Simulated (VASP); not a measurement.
# Cu (Fm-3m) in VASP: relaxation of cell and atoms with PBE

Aim: the relaxation of cell and atoms of Cu with PBE.

Everything below comes from runs of VASP 6.6.1. Logs are shortened: lines on timing, memory, paths and dates and some standing lists are left out, and cuts for length are marked.

## Step 1: The cell of the first run

Symmetry: Fm-3m, No. 225, cubic system. Conventional cell: a = 3.629 Å, b = 3.629 Å, c = 3.629 Å, α = 90.00°, β = 90.00°, γ = 90.00°. Within 3.4 Å of Cu (site symmetry m-3m) lie 12 Cu at 2.57 Å.

## Step 2: Relaxation of cell and atoms, PBE

File INCAR:

```
ALGO = Normal
EDIFF = 1E-7
EDIFFG = -0.005
ENCUT = 600
GGA = PE
GGA_COMPAT = False
IBRION = 2
ISIF = 3
ISMEAR = -1
LASPH = True
LCHARG = False
LREAL = False
LWAVE = False
NELM = 120
NELMIN = 4
NSW = 60
PREC = Accurate
SIGMA = 0.05
```

File KPOINTS:

```
k-points
0
Gamma
  18 18 18
```

File POSCAR:

```
Cu
1.0
    0.0000000000      1.8145933008      1.8145933008
    1.8145933008      0.0000000000      1.8145933008
    1.8145933008      1.8145933008      0.0000000000
Cu
1
Direct
    0.0000000000      0.0000000000      0.0000000000
```

Potentials or basis: VASP PAW PBE potentials, release 64 (Cu).

Started as:

```
$ cat potpaw_PBE.64/Cu/POTCAR > POTCAR
$ mpirun -np 1 vasp_std > vasp.out
```

OUTCAR:

```text
EDIFF = 1E-7
   EDIFFG = -0.005
   ENCUT = 600
   GGA = PE
   IBRION = 2
   ISIF = 3
   ISMEAR = -1
   LASPH = True
   LREAL = False
   NELM = 120
   NELMIN = 4
   NSW = 60
   PREC = Accurate

 ion  position               nearest neighbor table
   1  0.000  0.000  0.000-

  LATTYP: Found a face centered cubic cell.
 ALAT       =     3.6291866016

  Lattice vectors:

 A1 = (   0.0000000000,   1.8145933008,   1.8145933008)
 A2 = (   1.8145933008,   0.0000000000,   1.8145933008)
 A3 = (   1.8145933008,   1.8145933008,   0.0000000000)

Analysis of symmetry for initial positions (statically):
=====================================================================
 Subroutine PRICEL returns:
 Original cell was already a primitive cell.

 Routine SETGRP: Setting up the symmetry group for a
 face centered cubic supercell.

 Subroutine GETGRP returns: Found 48 space group operations
 (whereof 48 operations were pure point group operations)
 out of a pool of 48 trial point group operations.

The static configuration has the point symmetry O_h .

Analysis of symmetry for dynamics (positions and initial velocities):
=====================================================================
 Subroutine PRICEL returns:
 Original cell was already a primitive cell.

 Routine SETGRP: Setting up the symmetry group for a
 face centered cubic supercell.

 Subroutine GETGRP returns: Found 48 space group operations
 (whereof 48 operations were pure point group operations)
 out of a pool of 48 trial point group operations.

The dynamic configuration has the point symmetry O_h .

 Subroutine INISYM returns: Found 48 space group operations
 (whereof 48 operations are pure point group operations),
 and found     1 'primitive' translations

----------------------------------------------------------------------------------------

                                     Primitive cell

  volume of cell :      11.9500

  direct lattice vectors                    reciprocal lattice vectors
     0.000000000  1.814593301  1.814593301    -0.275543837  0.275543837  0.275543837
     1.814593301  0.000000000  1.814593301     0.275543837 -0.275543837  0.275543837
     1.814593301  1.814593301  0.000000000     0.275543837  0.275543837 -0.275543837

  length of vectors
     2.566222456  2.566222456  2.566222456     0.477255925  0.477255925  0.477255925

  position of ions in fractional coordinates (direct lattice)
     0.000000000  0.000000000  0.000000000
[... 92 lines left out ...]
   EFERMI_NEDOS =   21; number of points for ismear=-14 and -15
   IALGO  =     38    algorithm
   IMIX   =      4    mixing-type and parameters
     AMIX     =   0.40;   BMIX     =  1.00
     AMIX_MAG =   1.60;   BMIX_MAG =  1.00
  volume/ion in A,a.u.               =      11.95        80.64
  Fermi-wavevector in a.u.,A,eV,Ry     =   1.592513  3.009414 34.505720  2.536099
  Thomas-Fermi vector in A             =   2.690887
   LORBIT       =      0    0 simple, 1 ext, 2 COOP (PROOUT), +10 PAW based schemes
   GGA     = PE    functional components
   LHFCALC =     F    Hartree Fock is set to
   AEXX    =    0.0000 exact exchange contribution
   IVDW    =     0    specifies the selected vdW correction
   LEPSILON=     F    determine dielectric tensor
   LRPA    =     F    only Hartree local field effects (RPA)
 conjugate gradient relaxation of ions
 non-spin polarized calculation
  energy-cutoff  :      600.00
  volume of cell :       11.95
 maximum number of plane-waves:       411
 NGX is ok and might be reduce to    24

--------------------------------------- Ionic step        1  -------------------------------------------

 number of electron      10.9999998 magnetization

 Free energy of the ion-electron system (eV)
  ---------------------------------------------------
  ext. energy  EPLUGINS =         0.00000000
  ---------------------------------------------------
  free energy    TOTEN  =        -3.72952093 eV

  energy without entropy =       -3.72707682  energy(sigma->0) =       -3.72829888

------------------------ aborting loop because EDIFF is reached ----------------------------------------

  FORCE on cell =-STRESS in cart. coord.  units (eV):
  Direction    XX          YY          ZZ          XY          YZ          ZX
  --------------------------------------------------------------------------------------
  -------------------------------------------------------------------------------------
  Total        0.0570030      0.0570030      0.0570030     -0.0000000      0.0000000      0.0000000
  in kB        7.6425902      7.6425902      7.6425902     -0.0000000      0.0000000      0.0000000
  external PRESSURE =       7.6425902 kB  Pullay stress =       0.0000000 kB
[... 57 lines left out ...]
--------------------------------------- Ionic step        3  -------------------------------------------

 number of electron      10.9999998 magnetization

 Free energy of the ion-electron system (eV)
  ---------------------------------------------------
  ext. energy  EPLUGINS =         0.00000000
  ---------------------------------------------------
  free energy    TOTEN  =        -3.72967060 eV

  energy without entropy =       -3.72724588  energy(sigma->0) =       -3.72845824

 E-fermi :   7.3540     XC(G=0): -12.6263

 val. band max:        7.3515195018   @ k =   0.5000   0.2778   0.1111
 cond. band min:       7.3830097708   @ k =   0.5000   0.1111   0.0000
 fundamental gap:      0.0314902690
 Fermi energy:         7.3540026544

 k-point     1 :       0.0000    0.0000    0.0000
  band No.  band energies     occupation
      1      -1.8460      2.00000
      2       4.4054      2.00000
      3       4.4054      2.00000
      4       4.4054      2.00000
      5       5.2060      2.00000
      6       5.2060      2.00000
      7      29.8324      0.00000
      8      32.3450      0.00000
      9      32.3450      0.00000
[... 265 lines left out ...]
 k-point    24 :      -0.2222    0.0556    0.0000
  band No.  band energies     occupation
      1       0.2040      2.00000
      2       4.1230      2.00000
      3       4.5582      2.00000
      4       4.5954      2.00000
      5       5.1602      2.00000
      6       5.3973      2.00000
      7      20.2072      0.00000
      8      27.1307      0.00000
      9      30.8303      0.00000

 [... further k-points ...]

------------------------ aborting loop because EDIFF is reached ----------------------------------------

  FORCE on cell =-STRESS in cart. coord.  units (eV):
  Direction    XX          YY          ZZ          XY          YZ          ZX
  --------------------------------------------------------------------------------------
  -------------------------------------------------------------------------------------
  Total        0.0020728      0.0020728      0.0020728     -0.0000000      0.0000000      0.0000000
  in kB        0.2764286      0.2764286      0.2764286     -0.0000000      0.0000000      0.0000000
  external PRESSURE =       0.2764286 kB  Pullay stress =       0.0000000 kB
[... 16 lines left out ...]
  FREE ENERGIE OF THE ION-ELECTRON SYSTEM (eV)
  ---------------------------------------------------
  free  energy   TOTEN  =        -3.7296705993 eV

  energy  without entropy=       -3.7272458837  energy(sigma->0) =       -3.72845824

 reached required accuracy - stopping structural energy minimisation
```

OSZICAR:

```text
N       E                     dE             d eps       ncg     rms          rms(c)
DAV:   1     0.385853663389E+02    0.38585E+02   -0.62476E+03  3590   0.226E+03
[... 22 lines left out ...]
DAV:   1    -0.373172228630E+01   -0.20933E-02   -0.39228E-02  3687   0.515E+00    0.377E-01
DAV:   2    -0.373044952145E+01    0.12728E-02   -0.33298E-02  3675   0.418E+00    0.163E-01
DAV:   3    -0.372972427609E+01    0.72525E-03   -0.56186E-03  3636   0.176E+00    0.524E-02
DAV:   4    -0.372967115396E+01    0.53122E-04   -0.65632E-05  4725   0.100E-01    0.130E-03
DAV:   5    -0.372967099527E+01    0.15869E-06   -0.37736E-07  3264   0.102E-02    0.181E-03
DAV:   6    -0.372967058395E+01    0.41132E-06   -0.15346E-07  2005   0.818E-03    0.133E-04
DAV:   7    -0.372967059929E+01   -0.15339E-07   -0.68671E-09  1804   0.151E-03
   3 F= -.37296706E+01 E0= -.37284582E+01  d E =-.149671E-03
```

Wall time 42 s (1 thread of Intel Xeon 8481C, shared host); peak memory 0.16 GiB.

Results:

| Quantity | Value |
| --- | --- |
| Free energy | -3.7297 eV |
| Relaxed volume | 12.01 Å³/atom |
| Relaxed cell | a = 2.571 Å, b = 2.571 Å, c = 2.571 Å, α = 60.00°, β = 60.00°, γ = 60.00° |
| Space group after relaxing (to 0.1 Å) | Fm-3m (No. 225) |
| Energy gained by relaxing | 0.1 meV/atom |
| Ionic steps | 3 |
| Pressure after relaxing | 0.0 GPa |
| Band gap on the k mesh | zero (an odd number of electrons rules out a gap without spin polarisation) |

Step by step:
```tsv
step	energy change (eV)	largest force (eV/Å)	pressure (GPa)	volume (Å³)
1	0.0000	0.0000	0.76	11.95
2	-0.0001	0.0000	-0.37	12.05
3	-0.0001	0.0000	0.03	12.01
```

Final structure:
```
Cu
1.0
     0.00000    1.81783    1.81783
     1.81783    0.00000    1.81783
     1.81783    1.81783    0.00000
Cu
1
Direct
  0.00000 0.00000 0.00000
```

The gap in the log of VASP goes by the Fermi energy; the results here count the filled bands.